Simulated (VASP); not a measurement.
# MoS2 (v_hb.a) in VASP: single point with PBEsol+D3(BJ)

Aim: the single point of MoS2 (v_hb.a) with PBEsol+D3(BJ).

Program: VASP 6.6.1. These are calculated values, not measurements. Logs are shortened: lines on timing, memory, paths and dates and some standing lists are left out, and cuts for length are marked.

## Step 1: The cell of the first run

The cell holds a slab with vacuum, 12 atoms: a = 6.094 Å, b = 6.094 Å, c = 22.720 Å, α = 90.00°, β = 90.00°, γ = 120.00°.

## Step 2: Single point, PBEsol+D3(BJ)

The input, INCAR:

```
  ALGO = Normal
  DIPOL = 0.5 0.5 0.400
  EDIFF = 1E-6
  ENCUT = 520
  GGA = PS
  IDIPOL = 3
  ISIF = 2
  ISMEAR = 0
  IVDW = 12
  LASPH = True
  LCHARG = True
  LDIPOL = True
  LELF = True
  LREAL = False
  LVACPOTAV = True
  LVHAR = True
  LWAVE = False
  NBANDS = 64
  NELM = 100
  PREC = Accurate
  SIGMA = 0.04
```

The input, KPOINTS:

```
k-points
0
Gamma
  6 6 1
```

The input, POSCAR:

```
MoS2
1.0
    6.0943568046      0.0000000000      0.0000000000
   -3.0471784023      5.2778678125      0.0000000000
    0.0000000000      0.0000000000     22.7200000000
S Mo
8 4
Direct
    0.3333333333      0.1666666667      0.3301569874
    0.3334460560      0.6655465502      0.3301631609
    0.8323258650      0.1643259659      0.3301590948
    0.8346475504      0.6656543286      0.3301574671
    0.3332503117      0.1681323288      0.4698711902
    0.3334445011      0.6655430488      0.4704868898
    0.8308290826      0.1628170257      0.4698809835
    0.8361836431      0.6656708776      0.4698576393
    0.1655229066      0.3325559609      0.4001254206
    0.1683533380      0.8334472257      0.4001224469
    0.6667528307      0.3321991062      0.4000589562
    0.6664305749      0.8306391432      0.4001281005
```

Potentials or basis: VASP PAW PBE potentials, release 64 (S, Mo_sv).

Run with:

```
$ cat potpaw_PBE.64/S/POTCAR potpaw_PBE.64/Mo_sv/POTCAR > POTCAR
$ mpirun -np 1 vasp_std > vasp.out
```

OUTCAR:

```text
EDIFF = 1E-6
   ENCUT = 520
   GGA = PS
   ISIF = 2
   ISMEAR = 0
   IVDW = 12
   LASPH = True
   LREAL = False
   NELM = 100
   PREC = Accurate
 IVDW          = 12

 ion  position               nearest neighbor table
   1  0.333  0.167  0.330-  11 2.37  10 2.37   9 2.37
   2  0.333  0.666  0.330-  10 2.37   9 2.37  12 2.37
   3  0.832  0.164  0.330-  11 2.37   9 2.37  12 2.37
   4  0.835  0.666  0.330-  11 2.37  12 2.37  10 2.37
   5  0.333  0.168  0.470-   9 2.36  11 2.37  10 2.37
   6  0.333  0.666  0.470-  12 2.38   9 2.38  10 2.38
   7  0.831  0.163  0.470-  12 2.36  11 2.37   9 2.37
   8  0.836  0.666  0.470-  10 2.36  11 2.37  12 2.37
   9  0.166  0.333  0.400-   5 2.36   2 2.37   3 2.37   1 2.37   7 2.37   6 2.38  11 3.04  10 3.04
                            12 3.04  12 3.05  10 3.05  11 3.06
  10  0.168  0.833  0.400-   8 2.36   2 2.37   1 2.37   4 2.37   5 2.37   6 2.38  11 3.04   9 3.04
                            12 3.04  12 3.05   9 3.05  11 3.06
  11  0.667  0.332  0.400-   8 2.37   7 2.37   5 2.37   1 2.37   3 2.37   4 2.37  10 3.04   9 3.04
                            12 3.04  12 3.06   9 3.06  10 3.06
  12  0.666  0.831  0.400-   7 2.36   2 2.37   4 2.37   3 2.37   8 2.37   6 2.38  11 3.04  10 3.04
                             9 3.04   9 3.05  10 3.05  11 3.06

  LATTYP: Found a hexagonal cell.
 ALAT       =     6.0943568046
 C/A-ratio  =     3.7280390250

  Lattice vectors:

 A1 = (   6.0943568046,   0.0000000000,   0.0000000000)
 A2 = (  -3.0471784023,   5.2778678125,   0.0000000000)
 A3 = (   0.0000000000,   0.0000000000,  22.7200000000)

Analysis of symmetry for initial positions (statically):
=====================================================================
 Subroutine PRICEL returns:
 Original cell was already a primitive cell.

 Routine SETGRP: Setting up the symmetry group for a
 hexagonal supercell.

 Subroutine GETGRP returns: Found  1 space group operations
 (whereof  1 operations were pure point group operations)
 out of a pool of 24 trial point group operations.

The static configuration has the point symmetry C_1 .

Analysis of symmetry for dynamics (positions and initial velocities):
=====================================================================
 Subroutine PRICEL returns:
 Original cell was already a primitive cell.

 Routine SETGRP: Setting up the symmetry group for a
 hexagonal supercell.

 Subroutine GETGRP returns: Found  1 space group operations
 (whereof  1 operations were pure point group operations)
 out of a pool of 24 trial point group operations.

The dynamic configuration has the point symmetry C_1 .

 Subroutine INISYM returns: Found  1 space group operations
 (whereof  1 operations are pure point group operations),
 and found     1 'primitive' translations

----------------------------------------------------------------------------------------

                                     Primitive cell

  volume of cell :     730.7936

  direct lattice vectors                    reciprocal lattice vectors
     6.094356805  0.000000000  0.000000000     0.164086225  0.094735226  0.000000000
    -3.047178402  5.277867813  0.000000000     0.000000000  0.189470452  0.000000000
     0.000000000  0.000000000 22.720000000     0.000000000  0.000000000  0.044014085

  length of vectors
     6.094356805  6.094356805 22.720000000     0.189470452  0.189470452  0.044014085

  position of ions in fractional coordinates (direct lattice)
     0.333333333  0.166666667  0.330156987
     0.333446056  0.665546550  0.330163161
     0.832325865  0.164325966  0.330159095
     0.834647550  0.665654329  0.330157467
     0.333250312  0.168132329  0.469871190
     0.333444501  0.665543049  0.470486890
     0.830829083  0.162817026  0.469880983
     0.836183643  0.665670878  0.469857639
     0.165522907  0.332555961  0.400125421
     0.168353338  0.833447226  0.400122447
     0.666752831  0.332199106  0.400058956
     0.666430575  0.830639143  0.400128100

  ion indices of the primitive-cell ions
   primitive index   ion index
                 1           1
                 2           2
                 3           3
                 4           4
                 5           5
                 6           6
                 7           7
                 8           8
                 9           9
                10          10
                11          11
                12          12

----------------------------------------------------------------------------------------

 KPOINTS: k-points

Automatic generation of k-mesh.
 Grid dimensions read from file:
 generate k-points for:    6    6    1

 Generating k-lattice:

  Cartesian coordinates                     Fractional coordinates (reciprocal lattice)
     0.027347704  0.015789204  0.000000000     0.166666667  0.000000000  0.000000000
     0.000000000  0.031578409  0.000000000     0.000000000  0.166666667  0.000000000
     0.000000000  0.000000000  0.044014085     0.000000000  0.000000000  1.000000000

  Length of vectors
     0.031578409  0.031578409  0.044014085

  Shift w.r.t. Gamma in fractional coordinates (k-lattice)
     0.000000000  0.000000000  0.000000000

 Subroutine IBZKPT returns following result:
 ===========================================

 Found     20 irreducible k-points:

 Following reciprocal coordinates:
            Coordinates               Weight
  0.000000  0.000000  0.000000      1.000000
  0.166667 -0.000000  0.000000      2.000000
  0.000000  0.166667  0.000000      2.000000
 -0.166667  0.166667  0.000000      2.000000
  0.333333  0.000000  0.000000      2.000000
  0.000000  0.333333  0.000000      2.000000
[... 12 lines left out ...]
  0.500000 -0.166667  0.000000      2.000000
  0.333333  0.333333  0.000000      2.000000
   k-points           NKPTS =     20   k-points in BZ     NKDIM =     20   number of bands    NBANDS=     64
   number of dos      NEDOS =    301   number of ions     NIONS =     12
   total plane-waves  NPLWV = 414720
   dimension x,y,z NGX =    48 NGY =   48 NGZ =  180
   dimension x,y,z NGXF=    96 NGYF=   96 NGZF=  360
   ions per type =               8   4
   NGX,Y,Z   is equivalent  to a cutoff of  13.09, 13.09, 13.17 a.u.
   NGXF,Y,Z  is equivalent  to a cutoff of  26.19, 26.19, 26.34 a.u.
 SYSTEM =  unknown system
   PREC   = accura    normal or accurate (medium, high low for compatibility)
   ISTART =      0    job   : 0-new  1-cont  2-samecut
   ICHARG =      2    charge: 1-file 2-atom 10-const
   ISPIN  =      1    spin polarized calculation?
   LNONCOLLINEAR =      F non collinear calculations
   LSORBIT =      F    spin-orbit coupling
   LASPH  =      T    aspherical Exc in radial PAW
   ENCUT  =  520.0 eV  38.22 Ry    6.18 a.u.  11.33 11.33 42.24*2*pi/ulx,y,z
   NELM   =    100;   NELMIN=  2; NELMDL= -5     # of ELM steps
   EDIFF  = 0.1E-05   stopping-criterion for ELM
   LREAL  =      F    real-space projection
[... 7 lines left out ...]
   TEBEG  =    0.0;   TEEND  =   0.0 temperature during run
   PSTRESS=    0.0 pullay stress
   NELECT =     104.0000    total number of electrons
   NUPDOWN=      -1.0000    fix difference up-down
   EMIN   =  10.00;   EMAX   =-10.00  energy-range for DOS
   EFERMI =   0.00;   METHOD = LEGACY
   ISMEAR =     0;   SIGMA  =   0.04  broadening in eV -4-tet -1-fermi 0-gaus
   EFERMI_NEDOS =   21; number of points for ismear=-14 and -15
   IALGO  =     38    algorithm
   IMIX   =      4    mixing-type and parameters
     AMIX     =   0.40;   BMIX     =  1.00
     AMIX_MAG =   1.60;   BMIX_MAG =  1.00
  volume/ion in A,a.u.               =      60.90       410.97
  Fermi-wavevector in a.u.,A,eV,Ry     =   0.854714  1.615176  9.939556  0.730537
  Thomas-Fermi vector in A             =   1.971353
   LORBIT       =      0    0 simple, 1 ext, 2 COOP (PROOUT), +10 PAW based schemes
   GGA     = PS    functional components
   LHFCALC =     F    Hartree Fock is set to
   AEXX    =    0.0000 exact exchange contribution
   IVDW    =    12    specifies the selected vdW correction
   LEPSILON=     F    determine dielectric tensor
   LRPA    =     F    only Hartree local field effects (RPA)
 non-spin polarized calculation
 Gauss-broadening in eV      SIGMA  =   0.04
  energy-cutoff  :      520.00
  volume of cell :      730.79
 maximum number of plane-waves:     19725
 NGX is ok and might be reduce to    48
   NGX = 23   NGY = 23   NGZ = 85

 dipolmoment           0.000000      0.000000     -0.000091 electrons x Angstroem

 number of electron     104.0000003 magnetization

 dipolmoment           0.000000      0.000000      0.000131 electrons x Angstroem

 Free energy of the ion-electron system (eV)
  ---------------------------------------------------
  ext. energy  EPLUGINS =         0.00000000
  ---------------------------------------------------
  free energy    TOTEN  =       -93.34145402 eV

  energy without entropy =      -93.34145402  energy(sigma->0) =      -93.34145402

 E-fermi :  -1.9104     XC(G=0):  -3.5334

 val. band max:       -2.1267257801   @ k =   0.3333   0.3333   0.0000
 cond. band min:      -0.3431198819   @ k =   0.3333   0.3333   0.0000
 fundamental gap:      1.7836058982
 Fermi energy:        -1.9103822046

 k-point     1 :       0.0000    0.0000    0.0000
  band No.  band energies     occupation
      1     -62.7653      2.00000
      2     -62.6989      2.00000
      3     -62.6988      2.00000
      4     -62.6971      2.00000
      5     -37.2244      2.00000
      6     -37.2244      2.00000
[... 56 lines left out ...]
     63       1.8599      0.00000
     64       1.8631      0.00000

 k-point     2 :       0.1667   -0.0000    0.0000
  band No.  band energies     occupation
      1     -62.7608      2.00000
      2     -62.7029      2.00000
      3     -62.6989      2.00000
      4     -62.6975      2.00000
      5     -37.2039      2.00000
      6     -37.2025      2.00000
[... 1262 lines left out ...]
     63       0.7727      0.00000
     64       1.7300      0.00000

------------------------ aborting loop because EDIFF is reached ----------------------------------------

 Edisp (eV)   -3.13327

 E8    (eV) :    -2.0541

  FORCE on cell =-STRESS in cart. coord.  units (eV):
  Direction    XX          YY          ZZ          XY          YZ          ZX
  --------------------------------------------------------------------------------------
  -------------------------------------------------------------------------------------
  Total       8.80194     8.80168     0.05330     0.00011     0.00253     0.00297
  in kB      19.29720    19.29663     0.11684     0.00024     0.00554     0.00651
  external pressure =       12.90 kB  Pullay stress =        0.00 kB

 VOLUME and BASIS-vectors are now :
 -----------------------------------------------------------------------------
  energy-cutoff  :      520.00
  volume of cell :      730.79
      direct lattice vectors                 reciprocal lattice vectors
     6.094356805  0.000000000  0.000000000     0.164086225  0.094735226  0.000000000
    -3.047178402  5.277867813  0.000000000     0.000000000  0.189470452  0.000000000
     0.000000000  0.000000000 22.720000000     0.000000000  0.000000000  0.044014085

 POSITION                                       TOTAL-FORCE (eV/Angst)
 -----------------------------------------------------------------------------------
      1.52359      0.87964      7.50117        -0.001211     -0.005022     -0.004814
      0.00410      3.51267      7.50131        -0.000078     -0.000008     -0.011357
      4.57176      0.86729      7.50121         0.003545      0.001880     -0.004736
      3.05827      3.51324      7.50118        -0.003413      0.002234     -0.004462
      1.51862      0.88738     10.67547         0.074501     -0.090680      0.063784
      0.00410      3.51265     10.68946        -0.000949      0.000453     -0.112679
      4.56724      0.85933     10.67570         0.042813      0.107456      0.061187
      3.06758      3.51332     10.67517        -0.115686     -0.016552      0.068217
     -0.00460      1.75519      9.09085         0.042016     -0.006979     -0.009382
     -1.51366      4.39882      9.09078        -0.026690     -0.032807     -0.010185
      3.05116      1.75330      9.08934         0.000549     -0.000203     -0.024629
      1.53036      4.38400      9.09091        -0.015396      0.040228     -0.010943
 -----------------------------------------------------------------------------------
    total drift:                               -0.000028      0.000046     -0.000415

  FREE ENERGIE OF THE ION-ELECTRON SYSTEM (eV)
  ---------------------------------------------------
  free  energy   TOTEN  =       -96.4747236427 eV

  energy  without entropy=      -96.4747236427  energy(sigma->0) =      -96.47472364

 vacuum level on the upper side and lower side of the slab         3.683         3.682
```

Wall time 33 min (1 thread of Intel Xeon Platinum 8124M at 3.00GHz (Skylake/Cascade Lake), shared host); peak memory 1.2 GiB.

Results:

| Property | Result |
| --- | --- |
| Free energy | -96.4747 eV |
| Largest force | 0.135 eV/Å |
| Band gap on the k mesh | 1.78 eV |
| Dispersion energy per atom | -0.261 eV |

Forces on the atoms (eV/Å):
```
S   -0.001 -0.005 -0.005
S    0.000  0.000 -0.011
S    0.004  0.002 -0.005
S   -0.003  0.002 -0.004
S    0.075 -0.091  0.064
S   -0.001  0.000 -0.113
S    0.043  0.107  0.061
S   -0.116 -0.017  0.068
Mo   0.042 -0.007 -0.009
Mo  -0.027 -0.033 -0.010
Mo   0.001  0.000 -0.025
Mo  -0.015  0.040 -0.011
```

Caveat: the PAW data sets were made with another functional, which shifts forces and pressure a little.
